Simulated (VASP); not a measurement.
# InP (gw) (Imm2) in VASP: notebook

InP (gw) is run at these levels: PBEsol; tasks: single point.

All numbers are computed with VASP 6.6.1; they aren't measurements. Logs are shortened: lines on timing, memory, paths and dates and some standing lists are left out, and cuts for length are marked.

## (1) The cell of the first run

The structure is orthorhombic, space group Imm2 (No. 44). The conventional cell has a = 4.156 Å, b = 4.198 Å, c = 5.846 Å, α = 90.00°, β = 90.00°, γ = 90.00°. Within 3.4 Å of In (site symmetry mm2) lie 4 P at 2.55 Å. Within 3.4 Å of P (site symmetry mm2) lie 4 In at 2.55 Å.

## (2) Single point, PBEsol

Input file INCAR:

```
SYSTEM = InP
  PREC = Accurate
  ENCUT = 500
  EDIFF = 1E-6
  ISMEAR = 0
  SIGMA = 0.01
  LREAL = .False.
  LASPH = .True.
  NELM = 120
  ALGO = Normal
  ISIF = 2
  LWAVE = .False.
  LCHARG = .False.
  GGA = PS
  NBANDS = 16
  GGA_COMPAT = .False.
```

Input file KPOINTS:

```
regular mesh
0
Gamma
  4 4 4
  0 0 0
```

Input file POSCAR:

```
InP
1.0
    0.0148288013      2.9537512039      2.9228706287
    2.9537512039      0.0148288013      2.9228706287
    2.9685800052      2.9685800052      0.0000000000
In P
1 1
Direct
    0.0008528544      0.0008528544     -0.0008528544
    0.2491471456      0.2491471456      0.2508528544
```

Potentials or basis: VASP PAW PBE potentials, release 64 (In_d, P).

Run with:

```sh
> cat potpaw_PBE.64/In_d/POTCAR potpaw_PBE.64/P/POTCAR > POTCAR
> mpirun -np 1 vasp_std > vasp.out
```

OUTCAR:

```text
SYSTEM = InP
   PREC = Accurate
   ENCUT = 500
   EDIFF = 1E-6
   ISMEAR = 0
   LREAL = .False.
   LASPH = .True.
   NELM = 120
   ISIF = 2
   GGA = PS

 ion  position               nearest neighbor table
   1  0.001  0.001  0.999-   2 2.55   2 2.55   2 2.55   2 2.55
   2  0.249  0.249  0.251-   1 2.55   1 2.55   1 2.55   1 2.55

  LATTYP: Found a body centered orthorhombic cell.
 ALAT       =     4.1562639205
 B/A-ratio  =     1.0100913187
 C/A-ratio  =     1.4064894264

  Lattice vectors:

 A1 = (   2.9537512039,   0.0148288013,  -2.9228706287)
 A2 = (  -2.9537512039,  -0.0148288013,  -2.9228706287)
 A3 = (   0.0148288013,   2.9537512039,   2.9228706287)

Analysis of symmetry for initial positions (statically):
=====================================================================
 Subroutine PRICEL returns:
 Original cell was already a primitive cell.

 Routine SETGRP: Setting up the symmetry group for a
 body centered orthorhombic supercell.

 Subroutine GETGRP returns: Found  4 space group operations
 (whereof  4 operations were pure point group operations)
 out of a pool of  8 trial point group operations.

The static configuration has the point symmetry C_2v.

Analysis of symmetry for dynamics (positions and initial velocities):
=====================================================================
 Subroutine PRICEL returns:
 Original cell was already a primitive cell.

 Routine SETGRP: Setting up the symmetry group for a
 body centered orthorhombic supercell.

 Subroutine GETGRP returns: Found  4 space group operations
 (whereof  4 operations were pure point group operations)
 out of a pool of  8 trial point group operations.

The dynamic configuration has the point symmetry C_2v.

 Subroutine INISYM returns: Found  4 space group operations
 (whereof  4 operations are pure point group operations),
 and found     1 'primitive' translations

----------------------------------------------------------------------------------------

                                     Primitive cell

  volume of cell :      51.0007

  direct lattice vectors                    reciprocal lattice vectors
     0.014828801  2.953751204  2.922870629    -0.170130385  0.170130385  0.171064704
     2.953751204  0.014828801  2.922870629     0.170130385 -0.170130385  0.171064704
     2.968580005  2.968580005  0.000000000     0.168430697  0.168430697 -0.171064704

  length of vectors
     4.155482978  4.155482978  4.198206104     0.295214886  0.295214886  0.293259156

  position of ions in fractional coordinates (direct lattice)
     0.000852854  0.000852854  0.999147146
     0.249147146  0.249147146  0.250852854

  ion indices of the primitive-cell ions
   primitive index   ion index
                 1           1
                 2           2

----------------------------------------------------------------------------------------

 KPOINTS: regular mesh

Automatic generation of k-mesh.
 Grid dimensions read from file:
 generate k-points for:    4    4    4

 Generating k-lattice:

  Cartesian coordinates                     Fractional coordinates (reciprocal lattice)
    -0.042532596  0.042532596  0.042766176     0.250000000  0.000000000  0.000000000
     0.042532596 -0.042532596  0.042766176     0.000000000  0.250000000  0.000000000
     0.042107674  0.042107674 -0.042766176    -0.000000000 -0.000000000  0.250000000

  Length of vectors
     0.073803722  0.073803722  0.073314789

  Shift w.r.t. Gamma in fractional coordinates (k-lattice)
     0.000000000  0.000000000  0.000000000

 Subroutine IBZKPT returns following result:
 ===========================================

 Found     18 irreducible k-points:

 Following reciprocal coordinates:
            Coordinates               Weight
  0.000000  0.000000  0.000000      1.000000
  0.250000  0.000000  0.000000      4.000000
  0.500000  0.000000  0.000000      2.000000
  0.250000  0.250000  0.000000      2.000000
  0.500000  0.250000  0.000000      4.000000
 -0.250000  0.250000  0.000000      2.000000
[... 10 lines left out ...]
  0.250000  0.250000  0.500000      2.000000
 -0.250000  0.250000  0.500000      2.000000
   k-points           NKPTS =     18   k-points in BZ     NKDIM =     18   number of bands    NBANDS=     16
   number of dos      NEDOS =    301   number of ions     NIONS =      2
   total plane-waves  NPLWV =  28800
   dimension x,y,z NGX =    30 NGY =   30 NGZ =   32
   dimension x,y,z NGXF=    60 NGYF=   60 NGZF=   64
   ions per type =               1   1
   NGX,Y,Z   is equivalent  to a cutoff of  12.00, 12.00, 12.67 a.u.
   NGXF,Y,Z  is equivalent  to a cutoff of  24.00, 24.00, 25.34 a.u.
 SYSTEM =  InP
   PREC   = accura    normal or accurate (medium, high low for compatibility)
   ISTART =      0    job   : 0-new  1-cont  2-samecut
   ICHARG =      2    charge: 1-file 2-atom 10-const
   ISPIN  =      1    spin polarized calculation?
   LNONCOLLINEAR =      F non collinear calculations
   LSORBIT =      F    spin-orbit coupling
   LASPH  =      T    aspherical Exc in radial PAW
   ENCUT  =  500.0 eV  36.75 Ry    6.06 a.u.   7.58  7.58  7.65*2*pi/ulx,y,z
   NELM   =    120;   NELMIN=  2; NELMDL= -5     # of ELM steps
   EDIFF  = 0.1E-05   stopping-criterion for ELM
   LREAL  =      F    real-space projection
   EDIFFG = 0.1E-04   stopping-criterion for IOM
   NSW    =      0    number of steps for IOM
   IBRION =     -1    ionic relax: 0-MD 1-quasi-New 2-CG
   NFREE  =      0    steps in history (QN), initial steepest desc. (CG)
   ISIF   =      2    stress and relaxation
   ISYM   =      2    0-nonsym 1-usesym 2-fastsym
   POTIM  = 0.5000    time-step for ionic-motion
   TEBEG  =    0.0;   TEEND  =   0.0 temperature during run
   PSTRESS=    0.0 pullay stress
   NELECT =      18.0000    total number of electrons
   NUPDOWN=      -1.0000    fix difference up-down
   EMIN   =  10.00;   EMAX   =-10.00  energy-range for DOS
   EFERMI =   0.00;   METHOD = LEGACY
   ISMEAR =     0;   SIGMA  =   0.01  broadening in eV -4-tet -1-fermi 0-gaus
   EFERMI_NEDOS =   21; number of points for ismear=-14 and -15
   IALGO  =     38    algorithm
   IMIX   =      4    mixing-type and parameters
     AMIX     =   0.40;   BMIX     =  1.00
     AMIX_MAG =   1.60;   BMIX_MAG =  1.00
  volume/ion in A,a.u.               =      25.50       172.08
  Fermi-wavevector in a.u.,A,eV,Ry     =   1.156929  2.186279 18.211202  1.338486
  Thomas-Fermi vector in A             =   2.293545
   LORBIT       =      0    0 simple, 1 ext, 2 COOP (PROOUT), +10 PAW based schemes
   GGA     = PS    functional components
   LHFCALC =     F    Hartree Fock is set to
   AEXX    =    0.0000 exact exchange contribution
   IVDW    =     0    specifies the selected vdW correction
   LEPSILON=     F    determine dielectric tensor
   LRPA    =     F    only Hartree local field effects (RPA)
 non-spin polarized calculation
 Gauss-broadening in eV      SIGMA  =   0.01
  energy-cutoff  :      500.00
  volume of cell :       51.00
 maximum number of plane-waves:      1311
   NGX = 15   NGY = 15   NGZ = 15

 number of electron      18.0000005 magnetization

 Free energy of the ion-electron system (eV)
  ---------------------------------------------------
  ext. energy  EPLUGINS =         0.00000000
  ---------------------------------------------------
  free energy    TOTEN  =        -9.03800817 eV

  energy without entropy =       -9.03800817  energy(sigma->0) =       -9.03800817

 E-fermi :   5.0708     XC(G=0):  -9.4034

 val. band max:        5.0276249616   @ k =   0.0000   0.0000   0.0000
 cond. band min:       5.5210914820   @ k =   0.0000   0.0000   0.0000
 fundamental gap:      0.4934665204
 Fermi energy:         5.0707829801

 k-point     1 :       0.0000    0.0000    0.0000
  band No.  band energies     occupation
      1      -9.1799      2.00000
      2      -9.1793      2.00000
      3      -9.1751      2.00000
      4      -9.0331      2.00000
      5      -9.0318      2.00000
      6      -6.4680      2.00000
[... 8 lines left out ...]
     15      14.2982      0.00000
     16      14.4573      0.00000

 k-point     2 :       0.2500    0.0000    0.0000
  band No.  band energies     occupation
      1      -9.2383      2.00000
      2      -9.1563      2.00000
      3      -9.1538      2.00000
      4      -9.0308      2.00000
      5      -9.0290      2.00000
      6      -5.7923      2.00000
[... 8 lines left out ...]
     15      13.5169      0.00000
     16      13.8665      0.00000

 k-point     3 :       0.5000    0.0000    0.0000
  band No.  band energies     occupation
      1      -9.2933      2.00000
      2      -9.1414      2.00000
      3      -9.1389      2.00000
      4      -9.0201      2.00000
      5      -9.0175      2.00000
      6      -4.7391      2.00000
[... 8 lines left out ...]
     15      15.5367      0.00000
     16      15.5887      0.00000

 k-point     4 :       0.2500    0.2500    0.0000
  band No.  band energies     occupation
      1      -9.2740      2.00000
      2      -9.1308      2.00000
      3      -9.1287      2.00000
      4      -9.0568      2.00000
      5      -9.0142      2.00000
      6      -5.5671      2.00000
[... 8 lines left out ...]
     15      14.8620      0.00000
     16      16.8401      0.00000
[... 210 lines left out ...]
 k-point    16 :       0.5000    0.0000    0.5000
  band No.  band energies     occupation
      1      -9.3548      2.00000
      2      -9.0813      2.00000
      3      -9.0775      2.00000
      4      -9.0760      2.00000
      5      -8.9994      2.00000
      6      -4.1141      2.00000
[... 8 lines left out ...]
     15      15.7445      0.00000
     16      16.7468      0.00000

 k-point    17 :       0.2500    0.2500    0.5000
  band No.  band energies     occupation
      1      -9.2830      2.00000
      2      -9.1330      2.00000
      3      -9.1286      2.00000
      4      -9.0311      2.00000
      5      -9.0306      2.00000
      6      -4.9084      2.00000
[... 8 lines left out ...]
     15      14.9863      0.00000
     16      16.6002      0.00000

 k-point    18 :      -0.2500    0.2500    0.5000
  band No.  band energies     occupation
      1      -9.3216      2.00000
      2      -9.1201      2.00000
      3      -9.0857      2.00000
      4      -9.0504      2.00000
      5      -9.0197      2.00000
      6      -4.0328      2.00000
[... 8 lines left out ...]
     15      16.1012      0.00000
     16      16.8034      0.00000

------------------------ aborting loop because EDIFF is reached ----------------------------------------

  FORCE on cell =-STRESS in cart. coord.  units (eV):
  Direction    XX          YY          ZZ          XY          YZ          ZX
  --------------------------------------------------------------------------------------
  -------------------------------------------------------------------------------------
  Total       -0.0850129     -0.0850129      0.0543098     -0.1338181      0.0000000      0.0000000
  in kB       -2.6706608     -2.6706608      1.7061298     -4.2038661      0.0000000      0.0000000
  external PRESSURE =      -1.2117306 kB  Pullay stress =       0.0000000 kB

 VOLUME and BASIS-vectors are now :
 -----------------------------------------------------------------------------
  energy-cutoff  :      500.00
  volume of cell :       51.00
      direct lattice vectors                 reciprocal lattice vectors
     0.014828801  2.953751204  2.922870629    -0.170130385  0.170130385  0.171064704
     2.953751204  0.014828801  2.922870629     0.170130385 -0.170130385  0.171064704
     2.968580005  2.968580005  0.000000000     0.168430697  0.168430697 -0.171064704

 POSITION                                       TOTAL-FORCE (eV/Angst)
 -----------------------------------------------------------------------------------
      2.96858      2.96858      0.00499         0.000000      0.000000     -0.002893
      1.48429      1.48429      1.45645        -0.000000     -0.000000      0.002893
 -----------------------------------------------------------------------------------
    total drift:                               -0.000006     -0.000006     -0.000300

  FREE ENERGIE OF THE ION-ELECTRON SYSTEM (eV)
  ---------------------------------------------------
  free  energy   TOTEN  =        -9.0380081674 eV

  energy  without entropy=       -9.0380081674  energy(sigma->0) =       -9.03800817
```

Wall time 14 s (1 thread of Intel Xeon Platinum 8124M at 3.00GHz (Skylake/Cascade Lake), shared host); peak memory 0.17 GiB.

What came out:

```yaml
Free_energy: -9.0380 eV
Pressure: -0.1 GPa
Band_gap_on_the_k_mesh: 0.49 eV, direct
```

Forces on the atoms (eV/Å):
```
In   0.000  0.000 -0.003
P    0.000  0.000  0.003
```

Stress tensor (GPa, compression positive):
```
-0.27 -0.42  0.00
-0.42 -0.27  0.00
 0.00  0.00  0.17
```

Caveat: the k points lie up to 0.46 Å⁻¹ apart; the PAW data sets were made with another functional, which shifts forces and pressure a little; spin-orbit coupling is left out, which moves the levels of the heavy elements.

## (3) Single point, PBEsol

Input file INCAR:

```
PREC = Accurate
ENCUT = 500
EDIFF = 1E-6
ISMEAR = 0
SIGMA = 0.01
LREAL = False
LASPH = True
NELM = 120
ALGO = Normal
ISIF = 2
LWAVE = False
LCHARG = True
GGA = PS
LELF = True
LVHAR = True
NBANDS = 16
GGA_COMPAT = False
```

Input file KPOINTS:

```
regular mesh
0
Gamma
  4 4 4
```

POSCAR is that of step 2.

Potentials or basis: VASP PAW PBE potentials, release 64 (In_d, P).

Run with:

```sh
> cat potpaw_PBE.64/In_d/POTCAR potpaw_PBE.64/P/POTCAR > POTCAR
> mpirun -np 1 vasp_std > vasp.out
```

Wall time 15 s (1 thread of Intel Xeon Platinum 8124M at 3.00GHz (Skylake/Cascade Lake), shared host); peak memory 0.17 GiB.

It converged, with:

| Property | Result |
| --- | --- |
| Free energy | -9.0380 eV |
| Pressure | -0.1 GPa |
| Band gap on the k mesh | 0.49 eV, direct |

Forces in eV/Å, atoms in the order of the input:
```
In   0.000  0.000 -0.003
P    0.000  0.000  0.003
```

Stress tensor (GPa, compression positive):
```
-0.27 -0.42  0.00
-0.42 -0.27  0.00
 0.00  0.00  0.17
```

Levels at points of the mesh, in eV from the valence-band top:
```
           k point  band 6  band 7  band 8  band 9  band 10  band 11  band 12  band 13
(0.00, 0.00, 0.00)  -11.50   -0.08   -0.02    0.00     0.49     3.90     3.94     4.01
(0.50, 0.00, 0.00)   -9.77   -5.77   -1.07   -0.97     1.27     4.60     4.69     6.87
(0.50, 0.50, 0.00)   -9.11   -5.77   -2.44   -2.34     1.54     2.06     9.05     9.37
(0.00, 0.00, 0.50)   -9.80   -5.80   -1.00   -0.97     1.36     4.67     4.72     6.88
(0.50, 0.00, 0.50)   -9.14   -5.84   -2.34   -2.33     1.61     2.14     8.93     9.37
```

Caveat: the k points lie up to 0.46 Å⁻¹ apart; the PAW data sets were made with another functional, which shifts forces and pressure a little; spin-orbit coupling is left out, which moves the levels of the heavy elements. As with any semilocal functional, this PBEsol gap is likely too small.
